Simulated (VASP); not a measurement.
# Hf in VASP: single point with PBEsol

Aim: the single point of Hf with PBEsol.

Program: VASP 6.6.1. These are calculated values, not measurements. Logs are shortened: lines on timing, memory, paths and dates and some standing lists are left out, and cuts for length are marked.

## Step 1: The cell of the first run

The cell holds a slab with vacuum, 12 atoms: a = 5.478 Å, b = 5.478 Å, c = 28.704 Å, α = 90.00°, β = 90.00°, γ = 120.00°.

## Step 2: Single point, PBEsol

INCAR

```
ALGO = Normal
DIPOL = 0.5 0.5 0.337
EDIFF = 1E-6
ENCUT = 400
GGA = PS
GGA_COMPAT = F
IDIPOL = 3
ISIF = 2
ISMEAR = 1
LASPH = T
LCHARG = F
LDIPOL = T
LREAL = F
LWAVE = F
NBANDS = 72
NELM = 120
NELMDL = -8
PREC = Accurate
SIGMA = 0.1
```

KPOINTS

```
k-points
0
Gamma
  9 9 1
```

POSCAR

```
Hf
1.0
    0.0000000288      5.4779621516      0.0000000000
   -4.7440543987     -2.7389810509      0.0000000000
    0.0000000000      0.0000000000     28.7044422808
Hf
12
Direct
    0.6666670000      0.6666670000      0.2090268796
    0.3333330000      1.0000000000      0.2090268796
    0.0000000000      0.3333330000      0.2090268796
    0.3339344764      0.3337482209      0.2906222066
   -0.0001862555      0.6660655236      0.2906222066
    0.6662517791      0.0001862555      0.2906222066
    0.6660073653      0.6659301202      0.3799411573
    0.3340698798      1.0000772452      0.3799411573
   -0.0000772452      0.3339926347      0.3799411573
    0.3237655373      0.3246759961      0.4668957402
    0.0009104588      0.6762344627      0.4668957402
    0.6753240039     -0.0009104588      0.4668957402
```

Potentials or basis: VASP PAW PBE potentials, release 64 (Hf_pv).

Launch:

```
cat potpaw_PBE.64/Hf_pv/POTCAR > POTCAR
mpirun -np 1 vasp_std > vasp.out
```

OUTCAR:

```text
EDIFF = 1E-6
   ENCUT = 400
   GGA = PS
   ISIF = 2
   ISMEAR = 1
   LASPH = T
   LREAL = F
   NELM = 120
   NELMDL = -8
   PREC = Accurate

 ion  position               nearest neighbor table
   1  0.667  0.667  0.209-   4 2.97   5 2.97   6 2.97   2 3.16   3 3.16   3 3.16   2 3.16   3 3.16
                             2 3.16
   2  0.333  0.000  0.209-   6 2.97   4 2.97   5 2.97   1 3.16   3 3.16   3 3.16   1 3.16   3 3.16
                             1 3.16
   3  0.000  0.333  0.209-   5 2.97   6 2.97   4 2.97   2 3.16   1 3.16   2 3.16   1 3.16   1 3.16
                             2 3.16
   4  0.334  0.334  0.291-   1 2.97   2 2.97   3 2.97   7 3.14   8 3.15   9 3.15   5 3.16   6 3.16
                             5 3.16   6 3.16   6 3.17   5 3.17
   5  1.000  0.666  0.291-   3 2.97   1 2.97   2 2.97   9 3.14   7 3.15   8 3.15   4 3.16   6 3.16
                             6 3.16   4 3.16   6 3.17   4 3.17
   6  0.666  0.000  0.291-   2 2.97   3 2.97   1 2.97   8 3.14   9 3.15   7 3.15   4 3.16   5 3.16
                             5 3.16   4 3.16   4 3.17   5 3.17
   7  0.666  0.666  0.380-  12 3.08  11 3.08  10 3.12   4 3.14   5 3.15   6 3.15   9 3.16   8 3.16
                             9 3.16   8 3.16   8 3.17   9 3.17
   8  0.334  0.000  0.380-  11 3.08  10 3.08  12 3.12   6 3.14   4 3.15   5 3.15   9 3.16   7 3.16
                             7 3.16   9 3.16   7 3.17   9 3.17
   9  1.000  0.334  0.380-  10 3.08  12 3.08  11 3.12   5 3.14   6 3.15   4 3.15   8 3.16   7 3.16
                             7 3.16   8 3.16   8 3.17   7 3.17
  10  0.324  0.325  0.467-  12 3.08  11 3.08   9 3.08   8 3.08   7 3.12  11 3.20  12 3.20  11 3.21
                            12 3.21
  11  0.001  0.676  0.467-  12 3.08  10 3.08   8 3.08   7 3.08   9 3.12  12 3.20  10 3.20  10 3.21
                            12 3.21
  12  0.675  0.999  0.467-  10 3.08  11 3.08   7 3.08   9 3.08   8 3.12  11 3.20  10 3.20  10 3.21
                            11 3.21

  LATTYP: Found a hexagonal cell.
 ALAT       =     5.4779621516
 C/A-ratio  =     5.2399855067

  Lattice vectors:

 A1 = (   0.0000000288,   5.4779621516,   0.0000000000)
 A2 = (  -4.7440543987,  -2.7389810509,   0.0000000000)
 A3 = (   0.0000000000,   0.0000000000,  28.7044422808)

Analysis of symmetry for initial positions (statically):
=====================================================================
 Subroutine PRICEL returns:
 Original cell was already a primitive cell.

 Routine SETGRP: Setting up the symmetry group for a
 hexagonal supercell.

 Subroutine GETGRP returns: Found  3 space group operations
 (whereof  3 operations were pure point group operations)
 out of a pool of 24 trial point group operations.

The static configuration has the point symmetry C_3 .

Analysis of symmetry for dynamics (positions and initial velocities):
=====================================================================
 Subroutine PRICEL returns:
 Original cell was already a primitive cell.

 Routine SETGRP: Setting up the symmetry group for a
 hexagonal supercell.

 Subroutine GETGRP returns: Found  3 space group operations
 (whereof  3 operations were pure point group operations)
 out of a pool of 24 trial point group operations.

The dynamic configuration has the point symmetry C_3 .

 Subroutine INISYM returns: Found  3 space group operations
 (whereof  3 operations are pure point group operations),
 and found     1 'primitive' translations

----------------------------------------------------------------------------------------

                                     Primitive cell

  volume of cell :     745.9639

  direct lattice vectors                    reciprocal lattice vectors
     0.000000029  5.477962152  0.000000000    -0.105395081  0.182549637  0.000000000
    -4.744054399 -2.738981051  0.000000000    -0.210790164  0.000000001  0.000000000
     0.000000000  0.000000000 28.704442281     0.000000000  0.000000000  0.034837813

  length of vectors
     5.477962152  5.477962152 28.704442281     0.210790164  0.210790164  0.034837813

  position of ions in fractional coordinates (direct lattice)
     0.666667000  0.666667000  0.209026880
     0.333333000  0.000000000  0.209026880
     1.000000000  0.333333000  0.209026880
     0.333934476  0.333748221  0.290622207
     0.999813745  0.666065524  0.290622207
     0.666251779  0.000186255  0.290622207
[... 49 lines left out ...]
            Coordinates               Weight
  0.000000  0.000000  0.000000      1.000000
  0.111111  0.000000  0.000000      6.000000
  0.222222  0.000000  0.000000      6.000000
  0.333333  0.000000  0.000000      6.000000
  0.444444  0.000000  0.000000      6.000000
  0.111111  0.111111  0.000000      6.000000
  0.222222  0.111111  0.000000      6.000000
 -0.222222  0.333333  0.000000      6.000000
  0.333333  0.111111  0.000000      6.000000
 -0.333333  0.444444  0.000000      6.000000
  0.444444  0.111111  0.000000      6.000000
  0.222222  0.222222  0.000000      6.000000
  0.333333  0.222222  0.000000      6.000000
 -0.333333 -0.444444  0.000000      6.000000
  0.333333  0.333333  0.000000      2.000000
   k-points           NKPTS =     15   k-points in BZ     NKDIM =     15   number of bands    NBANDS=     72
   number of dos      NEDOS =    301   number of ions     NIONS =     12
   total plane-waves  NPLWV = 248832
   dimension x,y,z NGX =    36 NGY =   36 NGZ =  192
   dimension x,y,z NGXF=    72 NGYF=   72 NGZF=  384
   ions per type =              12
   NGX,Y,Z   is equivalent  to a cutoff of  10.93, 10.93, 11.12 a.u.
   NGXF,Y,Z  is equivalent  to a cutoff of  21.85, 21.85, 22.24 a.u.
 SYSTEM =  unknown system
   PREC   = accura    normal or accurate (medium, high low for compatibility)
   ISTART =      0    job   : 0-new  1-cont  2-samecut
   ICHARG =      2    charge: 1-file 2-atom 10-const
   ISPIN  =      1    spin polarized calculation?
   LNONCOLLINEAR =      F non collinear calculations
   LSORBIT =      F    spin-orbit coupling
   LASPH  =      T    aspherical Exc in radial PAW
   ENCUT  =  400.0 eV  29.40 Ry    5.42 a.u.   8.93  8.93 46.81*2*pi/ulx,y,z
   NELM   =    120;   NELMIN=  2; NELMDL= -8     # of ELM steps
   EDIFF  = 0.1E-05   stopping-criterion for ELM
   LREAL  =      F    real-space projection
   EDIFFG = 0.1E-04   stopping-criterion for IOM
   NSW    =      0    number of steps for IOM
   IBRION =     -1    ionic relax: 0-MD 1-quasi-New 2-CG
   NFREE  =      0    steps in history (QN), initial steepest desc. (CG)
   ISIF   =      2    stress and relaxation
   ISYM   =      2    0-nonsym 1-usesym 2-fastsym
   POTIM  = 0.5000    time-step for ionic-motion
   TEBEG  =    0.0;   TEEND  =   0.0 temperature during run
   PSTRESS=    0.0 pullay stress
   NELECT =     120.0000    total number of electrons
   NUPDOWN=      -1.0000    fix difference up-down
   EMIN   =  10.00;   EMAX   =-10.00  energy-range for DOS
   EFERMI =   0.00;   METHOD = LEGACY
   ISMEAR =     1;   SIGMA  =   0.10  broadening in eV -4-tet -1-fermi 0-gaus
   EFERMI_NEDOS =   21; number of points for ismear=-14 and -15
   IALGO  =     38    algorithm
   IMIX   =      4    mixing-type and parameters
     AMIX     =   0.40;   BMIX     =  1.00
     AMIX_MAG =   1.60;   BMIX_MAG =  1.00
  volume/ion in A,a.u.               =      62.16       419.50
  Fermi-wavevector in a.u.,A,eV,Ry     =   0.890354  1.682525 10.785746  0.792730
  Thomas-Fermi vector in A             =   2.012034
   LORBIT       =      0    0 simple, 1 ext, 2 COOP (PROOUT), +10 PAW based schemes
   GGA     = PS    functional components
   LHFCALC =     F    Hartree Fock is set to
   AEXX    =    0.0000 exact exchange contribution
   IVDW    =     0    specifies the selected vdW correction
   LEPSILON=     F    determine dielectric tensor
   LRPA    =     F    only Hartree local field effects (RPA)
 non-spin polarized calculation
 Methfessel and Paxton  Order N= 1 SIGMA  =   0.10
  energy-cutoff  :      400.00
  volume of cell :      745.96
 maximum number of plane-waves:     13605
   NGX = 17   NGY = 17   NGZ = 93

 dipolmoment           0.000000      0.000000     -0.002218 electrons x Angstroem

 number of electron     119.9999970 magnetization

 dipolmoment           0.000000      0.000000      0.013538 electrons x Angstroem

 Free energy of the ion-electron system (eV)
  ---------------------------------------------------
  ext. energy  EPLUGINS =         0.00000000
  ---------------------------------------------------
  free energy    TOTEN  =      -119.64408383 eV

  energy without entropy =     -119.64194697  energy(sigma->0) =     -119.64337154

 E-fermi :  -1.0895     XC(G=0):  -4.7477

 val. band max:       -1.1005891654   @ k =   0.3333   0.2222   0.0000
 cond. band min:      -1.0885337984   @ k =   0.0000   0.0000   0.0000
 fundamental gap:      0.0120553670
 Fermi energy:        -1.0895014970

 k-point     1 :       0.0000    0.0000    0.0000
  band No.  band energies     occupation
      1     -32.1122      2.00000
      2     -32.0309      2.00000
      3     -31.9992      2.00000
      4     -31.9815      2.00000
      5     -31.9815      2.00000
      6     -31.9422      2.00000
[... 1114 lines left out ...]
     71       0.1055     -0.00000
     72       0.1056     -0.00000

------------------------ aborting loop because EDIFF is reached ----------------------------------------

 vacuum level on the upper side and lower side of the slab       (xc-potential included)         0.007        -0.089

  FORCE on cell =-STRESS in cart. coord.  units (eV):
  Direction    XX          YY          ZZ          XY          YZ          ZX
  --------------------------------------------------------------------------------------
  -------------------------------------------------------------------------------------
  Total       -6.2439572     -6.2439572     -5.6037240     -0.0000001     -0.0000000      0.0000000
  in kB      -13.4107387    -13.4107387    -12.0356491     -0.0000001     -0.0000000      0.0000000
  external PRESSURE =     -12.9523755 kB  Pullay stress =       0.0000000 kB

 VOLUME and BASIS-vectors are now :
 -----------------------------------------------------------------------------
  energy-cutoff  :      400.00
  volume of cell :      745.96
      direct lattice vectors                 reciprocal lattice vectors
     0.000000029  5.477962152  0.000000000    -0.105395081  0.182549637  0.000000000
    -4.744054399 -2.738981051  0.000000000    -0.210790164  0.000000001  0.000000000
     0.000000000  0.000000000 28.704442281     0.000000000  0.000000000  0.034837813

 POSITION                                       TOTAL-FORCE (eV/Angst)
 -----------------------------------------------------------------------------------
     -3.16270      1.82599      6.00000        -0.000912     -0.001397      0.049037
      0.00000      1.82599      6.00000         0.001666     -0.000091      0.049037
     -1.58135     -0.91299      6.00000        -0.000754      0.001488      0.049037
     -1.58332      0.91515      8.34215         0.026996     -0.028767     -0.131594
     -3.15985      3.65260      8.34215        -0.038411     -0.008995     -0.131594
     -0.00088      3.64919      8.34215         0.011415      0.037763     -0.131594
     -3.15921      1.82439     10.90600         0.041955     -0.020859      0.852331
     -0.00037      1.82981     10.90600        -0.002913      0.046763      0.852331
     -1.58448      4.56274     10.90600        -0.039042     -0.025905      0.852331
     -1.54028      0.88429     13.40198        -0.235634      0.153003     -0.769774
     -3.20809     -1.84721     13.40198         0.250321      0.127563     -0.769774
     -4.73974      0.96291     13.40198        -0.014687     -0.280566     -0.769774
 -----------------------------------------------------------------------------------
    total drift:                                0.000000      0.000000      0.001225

  FREE ENERGIE OF THE ION-ELECTRON SYSTEM (eV)
  ---------------------------------------------------
  free  energy   TOTEN  =      -119.6440838281 eV

  energy  without entropy=     -119.6419469678  energy(sigma->0) =     -119.64337154

 vacuum level on the upper side and lower side of the slab         3.365         3.269
```

It took 65 min on 1 thread of Intel Xeon 8259CL, shared host; peak memory 0.74 GiB.

What came out:

```yaml
Free_energy: -119.6441 eV
Largest_force: 0.854 eV/Å
Band_gap_on_the_k_mesh: zero (bands 60 and 61 overlap by 0.35 eV)
```

Forces on the atoms (eV/Å):
```
Hf  -0.001 -0.001  0.049
Hf   0.002  0.000  0.049
Hf  -0.001  0.001  0.049
Hf   0.027 -0.029 -0.132
Hf  -0.038 -0.009 -0.132
Hf   0.011  0.038 -0.132
Hf   0.042 -0.021  0.852
Hf  -0.003  0.047  0.852
Hf  -0.039 -0.026  0.852
Hf  -0.236  0.153 -0.770
Hf   0.250  0.128 -0.770
Hf  -0.015 -0.281 -0.770
```

Levels at points of the mesh, in eV from the Fermi level:
```
           k point  band 56  band 57  band 58  band 59  band 60  band 61  band 62  band 63  band 64  band 65
(0.00, 0.00, 0.00)     0.00     0.00     0.01     0.04     0.04     0.14     0.20     0.21     0.26     0.42
```

Caveat: the PAW data sets were made with another functional, which shifts forces and pressure a little; spin-orbit coupling is left out, which moves the levels of the heavy elements.
